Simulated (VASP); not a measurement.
Wanted: the native input for a VASP 6.6.1 run.

- Task: single point
- Functional: r2SCAN
- Potentials or basis: VASP PAW PBE potentials, release 64 (La, Se, Ta_pv)
- Cutoff: 550 eV
- k mesh: 6 × 6 × 6
- Occupations: fermi-dirac, width 0.0223 eV
- Spin: no spin polarisation
- Dipole correction: no
- Further INCAR settings: ALGO = Normal; EDIFF = 1e-06; NBANDS = 51

LaTaSe3:

```xyz
10
Lattice="7.0799 0.0000 0.0000 -3.5400 6.1314 0.0000 0.0000 0.0000 5.5103" Properties=species:S:1:pos:R:3 pbc="T T T"
La    0.0000    4.0876    4.1328
La    3.5400    2.0438    1.3776
Se    0.0000    2.2289    1.3776
Se    5.1497    1.1144    4.1328
Se    1.6097    5.0169    1.3776
Se    3.5400    3.9025    4.1328
Se   -1.6097    5.0169    1.3776
Se    1.9303    1.1144    4.1328
Ta    0.0000    0.0000    0.0000
Ta    0.0000    0.0000    2.7552
```

These files were run (other wordings do the same):

POSCAR

```
LaTaSe3
1.0
    7.0799123197      0.0000002929      0.0000000000
   -3.5399564135      6.1313837789      0.0000000000
    0.0000000000      0.0000000000      5.5103354756
La Se Ta
2 6 2
Direct
    0.3333333333      0.6666666667      0.7500000000
    0.6666666667      0.3333333333      0.2500000000
    0.1817594350      0.3635188701      0.2500000000
    0.8182405650      0.1817594350      0.7500000000
    0.6364811299      0.8182405650      0.2500000000
    0.8182405650      0.6364811299      0.7500000000
    0.1817594350      0.8182405650      0.2500000000
    0.3635188701      0.1817594350      0.7500000000
    0.0000000000      0.0000000000      0.0000000000
    0.0000000000      0.0000000000      0.5000000000
```

INCAR.step1

```
  PREC = Accurate
  ENCUT = 550
  ISMEAR = -1
  SIGMA = 0.0223
  LREAL = False
  LASPH = True
  NELM = 200
  NBANDS = 51
  GGA = PE
  ALGO = Normal
  EDIFF = 1E-5
  LWAVE = True
  LCHARG = False
  GGA_COMPAT = False
  LMAXMIX = 6
```

INCAR.step2

```
  PREC = Accurate
  ENCUT = 550
  EDIFF = 1E-6
  ISMEAR = -1
  SIGMA = 0.0223
  LREAL = False
  LASPH = True
  NELM = 200
  ALGO = Normal
  ISIF = 2
  LWAVE = False
  LCHARG = False
  METAGGA = R2SCAN
  LMIXTAU = True
  NBANDS = 51
  ISTART = 1
  GGA_COMPAT = False
  LMAXMIX = 6
```

KPOINTS

```
regular mesh
0
Gamma
  6 6 6
```

Potentials or basis: VASP PAW PBE potentials, release 64 (La, Se, Ta_pv).

Run with:

```bash
$ cat potpaw_PBE.64/La/POTCAR potpaw_PBE.64/Se/POTCAR potpaw_PBE.64/Ta_pv/POTCAR > POTCAR
$ cp INCAR.step1 INCAR
$ mpirun -np 1 vasp_std > vasp.out
$ cp INCAR.step2 INCAR
$ mpirun -np 1 vasp_std > vasp.out
```

Results of the run:

```
Pressure               : 0.1 GPa
Largest force          : 0.039 eV/Å
Band gap on the k mesh : zero (bands 40 and 41 overlap by 1.32 eV)
```

Caveat: the PAW data sets were made with another functional, which shifts forces and pressure a little; spin-orbit coupling is left out, which moves the levels of the heavy elements.

It took 59 min on 1 thread of Oxide Virtual Turin-like Processor (shared host), peak memory 0.58 GiB.
